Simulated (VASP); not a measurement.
# Sr8Ti7CdO24 (a cell with a defect) in VASP: single point with PBEsol

Aim: the single point of Sr8Ti7CdO24 (a cell with a defect) with PBEsol.

Everything below comes from runs of VASP 6.6.1. Logs are shortened: lines on timing, memory, paths and dates and some standing lists are left out, and cuts for length are marked.

**1. The cell of the first run**

The cell holds a defect, 40 atoms: a = 7.783 Å, b = 7.783 Å, c = 7.783 Å, α = 90.00°, β = 90.00°, γ = 90.00°.

**2. Single point, PBEsol, collinear spin**

Input file INCAR:

```
SYSTEM = Sr8Ti7CdO24
  PREC = Accurate
  ENCUT = 520
  EDIFF = 1E-6
  ISMEAR = -1
  SIGMA = 0.05
  LREAL = Auto
  LASPH = .True.
  NELM = 200
  ALGO = Normal
  ISIF = 2
  LWAVE = .False.
  LCHARG = .True.
  ISPIN = 2
  MAGMOM = 0 0 0 0 0 0 0 0 0.286 0 0 0 0 0 0 0 0.286 0.286 0 0 0 0 0 0 0.286 0 0 0 0.286 0 0 0 0.286 0 0.286 0 0 0 0 0
  LORBIT = 11
  LMAXMIX = 4
  GGA = PS
  LELF = .True.
  LVHAR = .True.
  NBANDS = 190
  ISYM = 0
  GGA_COMPAT = .False.
```

Input file KPOINTS:

```
Automatic mesh
0
Gamma
  1 1 1
  0.25 0.25 0.25
```

Input file POSCAR:

```
Sr8Ti7CdO24
1.0
    7.7828210000      0.0000000000      0.0000000000
    0.0000000000      7.7828210000      0.0000000000
    0.0000000000      0.0000000000      7.7828210000
Sr Cd Ti O
8 1 7 24
Direct
    0.9953250000      0.9988060000      0.9906380000
    0.0041790000      0.0016590000      0.4977880000
    0.9915930000      0.5046460000      0.9986120000
    0.9987760000      0.5100730000      0.5072260000
    0.5029030000      0.9889470000      0.9930090000
    0.5094070000      0.9941910000      0.5019770000
    0.4978510000      0.4975860000      0.0030920000
    0.5061820000      0.5012780000      0.5097800000
    0.2506120000      0.2491280000      0.2500210000
    0.2516520000      0.2501820000      0.7501920000
    0.2509960000      0.7493240000      0.2504930000
    0.2509750000      0.7497640000      0.7505770000
    0.7503330000      0.2507040000      0.2514200000
    0.7513090000      0.2500720000      0.7508580000
    0.7511590000      0.7504580000      0.2506360000
    0.7509140000      0.7501530000      0.7505570000
    0.2124900000      0.2796460000      0.9859510000
    0.2850270000      0.2156540000      0.5140090000
    0.2574930000      0.7242420000      0.9983730000
    0.2424560000      0.7732750000      0.5013910000
    0.7802460000      0.2454480000      0.9985970000
    0.7189900000      0.2520300000      0.5011580000
    0.7438220000      0.7533540000      0.9995830000
    0.7559070000      0.7437770000      0.5002550000
    0.9863110000      0.2853120000      0.2874180000
    0.9980760000      0.2427900000      0.7194580000
    0.9987010000      0.7173620000      0.2448630000
    0.9995860000      0.7535900000      0.7570650000
    0.5143860000      0.2130290000      0.2115290000
    0.5012980000      0.2552220000      0.7809420000
    0.5013940000      0.7809000000      0.2550130000
    0.5005590000      0.7438760000      0.7426590000
    0.2091900000      0.9849560000      0.2227320000
    0.2544690000      0.9975520000      0.7761900000
    0.2911770000      0.5129880000      0.2773500000
    0.2459470000      0.4997420000      0.7233520000
    0.7804710000      0.9976520000      0.2555730000
    0.7443470000      0.9982980000      0.7454220000
    0.7199740000      0.5000490000      0.2446260000
    0.7556360000      0.4992630000      0.7543070000
```

Potentials or basis: VASP PAW PBE potentials, release 64 (Sr_sv, Cd, Ti_sv, O).

Started as:

```bash
cat potpaw_PBE.64/Sr_sv/POTCAR potpaw_PBE.64/Cd/POTCAR potpaw_PBE.64/Ti_sv/POTCAR potpaw_PBE.64/O/POTCAR > POTCAR
mpirun -np 1 vasp_std > vasp.out
```

OUTCAR:

```text
SYSTEM = Sr8Ti7CdO24
   PREC = Accurate
   ENCUT = 520
   EDIFF = 1E-6
   ISMEAR = -1
   LREAL = Auto
   LASPH = .True.
   NELM = 200
   ISIF = 2
   ISPIN = 2
   LORBIT = 11
   GGA = PS
   ISYM = 0

 ion  position               nearest neighbor table
   1  0.995  0.999  0.991-  33 2.46  21 2.55  34 2.62  28 2.64  37 2.65  38 2.73  23 2.74  17 2.76
                            26 2.84  27 2.95  19 2.96  25 3.21  16 3.29  14 3.30  12 3.35  10 3.36
   2  0.004  0.002  0.498-  26 2.55  37 2.57  20 2.57  33 2.67  18 2.75  25 2.75  24 2.79  28 2.79
                            38 2.79  34 2.91  22 2.95  27 2.96   9 3.33  11 3.35  10 3.36  13 3.37
   3  0.992  0.505  0.999-  17 2.46  27 2.53  21 2.60  40 2.64  19 2.68  28 2.70  23 2.73  25 2.82
                            39 2.85  36 2.92  26 2.98  35 3.19  16 3.30  15 3.32  14 3.34  13 3.36
   4  0.999  0.510  0.507-  25 2.45  36 2.56  27 2.60  24 2.62  26 2.66  40 2.70  28 2.72  20 2.79
                            35 2.89  22 2.96  39 2.98  18 3.20  16 3.29  12 3.30  15 3.35  11 3.36
   5  0.503  0.989  0.993-  29 2.44  34 2.57  31 2.60  23 2.62  30 2.65  38 2.69  32 2.73  19 2.81
                            33 2.90  21 2.94  37 2.97  17 3.20  16 3.28  12 3.30  15 3.35  11 3.37
   6  0.509  0.994  0.502-  18 2.46  31 2.54  22 2.59  38 2.63  20 2.70  32 2.70  24 2.73  29 2.83
                            37 2.85  34 2.91  30 2.97  33 3.19  16 3.30  15 3.31  14 3.36  13 3.36
   7  0.498  0.498  0.003-  39 2.55  30 2.56  19 2.57  35 2.68  29 2.75  23 2.76  40 2.79  32 2.79
                            17 2.80  36 2.93  21 2.95  31 2.95   9 3.34  11 3.35  10 3.35  13 3.36
   8  0.506  0.501  0.510-  35 2.47  22 2.55  32 2.62  36 2.62  39 2.65  24 2.71  40 2.72  18 2.81
                            30 2.85  31 2.94  20 2.95  29 3.23  16 3.30  14 3.31  12 3.35  10 3.35
   9  0.251  0.249  0.250-  18 2.09  35 2.09  17 2.09  33 2.09  29 2.09  25 2.10   2 3.33   7 3.34
[... 37 lines left out ...]
  39  0.720  0.500  0.245-  13 1.96  15 1.96   7 2.55   8 2.65   3 2.85   4 2.98
  40  0.756  0.499  0.754-  14 1.94  16 1.95   3 2.64   4 2.70   8 2.72   7 2.79

IMPORTANT INFORMATION: All symmetrisations will be switched off!
NOSYMM: (Re-)initialisation of all symmetry stuff for point group C_1.

----------------------------------------------------------------------------------------

                                     Primitive cell

  volume of cell :     471.4234

  direct lattice vectors                    reciprocal lattice vectors
     7.782821000  0.000000000  0.000000000     0.128488115  0.000000000  0.000000000
     0.000000000  7.782821000  0.000000000     0.000000000  0.128488115  0.000000000
     0.000000000  0.000000000  7.782821000     0.000000000  0.000000000  0.128488115

  length of vectors
     7.782821000  7.782821000  7.782821000     0.128488115  0.128488115  0.128488115

  position of ions in fractional coordinates (direct lattice)
     0.995325000  0.998806000  0.990638000
     0.004179000  0.001659000  0.497788000
     0.991593000  0.504646000  0.998612000
     0.998776000  0.510073000  0.507226000
     0.502903000  0.988947000  0.993009000
     0.509407000  0.994191000  0.501977000
[... 32 lines left out ...]
     0.719974000  0.500049000  0.244626000
     0.755636000  0.499263000  0.754307000

  ion indices of the primitive-cell ions
   primitive index   ion index
                 1           1
[... 150 lines left out ...]
      2     -52.2703      1.00000
      3     -52.2613      1.00000
      4     -52.2539      1.00000
      5     -52.1720      1.00000
      6     -52.1689      1.00000
[... 689 lines left out ...]
    171       7.4955      0.00000
    172       7.5070      0.00000
 Fermi energy:         3.7476906370

 spin component 2

 k-point     1 :       0.2500    0.2500    0.2500
  band No.  band energies     occupation
      1     -52.3237      1.00000
      2     -52.2758      1.00000
      3     -52.2666      1.00000
      4     -52.2589      1.00000
      5     -52.1697      1.00000
      6     -52.1680      1.00000
[... 689 lines left out ...]
    171       7.5014      0.00000
    172       7.5114      0.00000
 [bands above 172 left out]

------------------------ aborting loop because EDIFF is reached ----------------------------------------

  FORCE on cell =-STRESS in cart. coord.  units (eV):
  Direction    XX          YY          ZZ          XY          YZ          ZX
  --------------------------------------------------------------------------------------
  -------------------------------------------------------------------------------------
  Total       12.6116903     13.7683133     13.9248309     -1.6951933      1.8127330      1.5775098
  in kB       42.8620318     46.7929254     47.3248651     -5.7612759      6.1607458      5.3613174
  external PRESSURE =      45.6599408 kB  Pullay stress =       0.0000000 kB

 VOLUME and BASIS-vectors are now :
 -----------------------------------------------------------------------------
  energy-cutoff  :      520.00
  volume of cell :      471.42
      direct lattice vectors                 reciprocal lattice vectors
     7.782821000  0.000000000  0.000000000     0.128488115  0.000000000  0.000000000
     0.000000000  7.782821000  0.000000000     0.000000000  0.128488115  0.000000000
     0.000000000  0.000000000  7.782821000     0.000000000  0.000000000  0.128488115

 POSITION                                       TOTAL-FORCE (eV/Angst)
 -----------------------------------------------------------------------------------
      7.74644      7.77353      7.70996         0.025604     -0.014947     -0.007373
      0.03252      0.01291      3.87419        -0.014672      0.026956      0.003329
      7.71739      3.92757      7.77202        -0.009332      0.019514      0.003369
      7.77329      3.96981      3.94765         0.034502     -0.012602      0.001388
      3.91400      7.69680      7.72841        -0.032369      0.011707      0.001958
      3.96462      7.73761      3.90680         0.011740     -0.021059     -0.004208
[... 32 lines left out ...]
      5.60343      3.89179      1.90388        -0.009991      0.041392      0.005973
      5.88098      3.88567      5.87064         0.014780      0.015176     -0.012324
 -----------------------------------------------------------------------------------
    total drift:                               -0.102866     -0.001306     -0.078161

  FREE ENERGIE OF THE ION-ELECTRON SYSTEM (eV)
  ---------------------------------------------------
  free  energy   TOTEN  =      -318.5211279125 eV

  energy  without entropy=     -318.4925819751  energy(sigma->0) =     -318.50685494

 total charge

# of ion       s       p       d       tot
------------------------------------------
    1        2.002   5.773   0.236   8.012
    2        2.000   5.768   0.226   7.994
    3        2.002   5.773   0.237   8.012
    4        2.002   5.774   0.239   8.015
    5        2.002   5.774   0.239   8.016
    6        2.002   5.773   0.237   8.013
[... 32 lines left out ...]
   39        1.560   3.469   0.000   5.030
   40        1.560   3.483   0.000   5.043
--------------------------------------------------
tot         69.598 174.125  24.078 267.801

 magnetization (x)

# of ion       s       p       d       tot
------------------------------------------
    1       -0.000   0.000  -0.001  -0.001
    2       -0.000  -0.000  -0.001  -0.002
    3       -0.000   0.000  -0.001  -0.001
    4       -0.000   0.000  -0.001  -0.001
    5       -0.000   0.000  -0.001  -0.001
    6       -0.000   0.000  -0.001  -0.001
[... 32 lines left out ...]
   39        0.000   0.028   0.000   0.029
   40        0.000   0.001   0.000   0.001
--------------------------------------------------
tot          0.024   1.538   0.204   1.766
```

OSZICAR:

```text
N       E                     dE             d eps       ncg     rms          rms(c)
DAV:   1     0.425825153460E+04    0.42583E+04   -0.16052E+05  3040   0.185E+03
DAV:   2     0.439108550233E+03   -0.38191E+04   -0.36162E+04  3112   0.548E+02
[... 10 lines left out ...]
DAV:  13    -0.318521115075E+03   -0.13574E-03   -0.53237E-03  4464   0.249E-01    0.205E-01
DAV:  14    -0.318521053152E+03    0.61924E-04   -0.74553E-04  4040   0.108E-01    0.114E-01
DAV:  15    -0.318521114411E+03   -0.61260E-04   -0.43010E-04  4280   0.744E-02    0.478E-02
DAV:  16    -0.318521128267E+03   -0.13856E-04   -0.13845E-04  4336   0.391E-02    0.225E-02
DAV:  17    -0.318521129700E+03   -0.14326E-05   -0.16648E-05  3832   0.162E-02    0.117E-02
DAV:  18    -0.318521128692E+03    0.10076E-05   -0.27607E-06  2400   0.689E-03    0.618E-03
DAV:  19    -0.318521127912E+03    0.77968E-06   -0.17199E-06  1976   0.502E-03
   1 F= -.31852113E+03 E0= -.31850685E+03  d E =-.285459E-01  mag=     1.9449
```

stdout:

```text
POSCAR found type information on POSCAR SrCdTiO
 POSCAR found :  4 types and      40 ions
 scaLAPACK will be used
 -----------------------------------------------------------------------------
|                                                                             |
|                                                                             |
|     You enforced a specific xc type in the INCAR file but a different       |
|     I HOPE YOU KNOW WHAT YOU ARE DOING!                                     |
|                                                                             |
 -----------------------------------------------------------------------------

 LDA part: xc-table for (Slater+PW92), standard interpolation
 POSCAR, INCAR and KPOINTS ok, starting setup
 FFT: planning ... GRIDC
 FFT: planning ... GRID_SOFT
 FFT: planning ... GRID
 WAVECAR not read
 entering main loop
```

Run time: 44 min. Hardware: 1 thread of Intel Xeon 8259CL, shared host; peak memory 0.96 GiB.

What came out:

* Free energy: -318.5211 eV
* Pressure: 4.6 GPa
* Largest force: 0.175 eV/Å
* Band gap on the k mesh: 0.36 eV
* Net moment: 1.94 μB per cell
* Site moments: Sr -0.00; Cd +0.24; Ti +0.01, -0.01, -0.00 (each value once); O +0.19, +0.02, +0.04, +0.03, +0.00, +0.20 (each value once) μB
* Valence electrons inside the program's atomic spheres: Sr 8.01, 7.99, 8.02 (each value once); Cd 10.44; Ti 10.40, 10.36, 10.39, 10.35, 10.38 (each value once); O 5.00, 5.03, 5.04 (each value once)

Forces on the atoms (eV/Å):
```
Sr   0.026 -0.015 -0.007
Sr  -0.015  0.027  0.003
Sr  -0.009  0.020  0.003
Sr   0.035 -0.013  0.001
Sr  -0.032  0.012  0.002
Sr   0.012 -0.021 -0.004
Sr   0.015 -0.028 -0.004
Sr  -0.025  0.005  0.003
Cd  -0.004 -0.006 -0.002
Ti  -0.043 -0.022 -0.012
Ti  -0.020 -0.002 -0.014
Ti  -0.028 -0.005 -0.016
Ti  -0.029 -0.039 -0.047
Ti  -0.030 -0.009 -0.020
Ti  -0.022 -0.022 -0.022
Ti  -0.019 -0.040 -0.023
O   -0.009  0.017 -0.110
O    0.023 -0.008  0.121
O    0.009 -0.007  0.023
O    0.008  0.012 -0.004
O    0.026  0.007  0.005
O    0.002  0.011  0.014
O   -0.004  0.017  0.009
O    0.022 -0.002  0.016
O   -0.151 -0.022 -0.002
O    0.032  0.005  0.035
O    0.019  0.009  0.015
O   -0.005  0.015 -0.010
O    0.171  0.029  0.023
O   -0.010 -0.001 -0.029
O   -0.002 -0.003 -0.006
O    0.022 -0.004  0.026
O    0.001 -0.126 -0.019
O    0.002 -0.019 -0.017
O    0.009  0.139  0.028
O    0.010  0.038  0.028
O    0.019 -0.018 -0.001
O   -0.009  0.014  0.021
O   -0.010  0.041  0.006
O    0.015  0.015 -0.012
```

Caveat: a moment this small can come from the mesh or the smearing; the PAW data sets were made with another functional, which shifts forces and pressure a little.
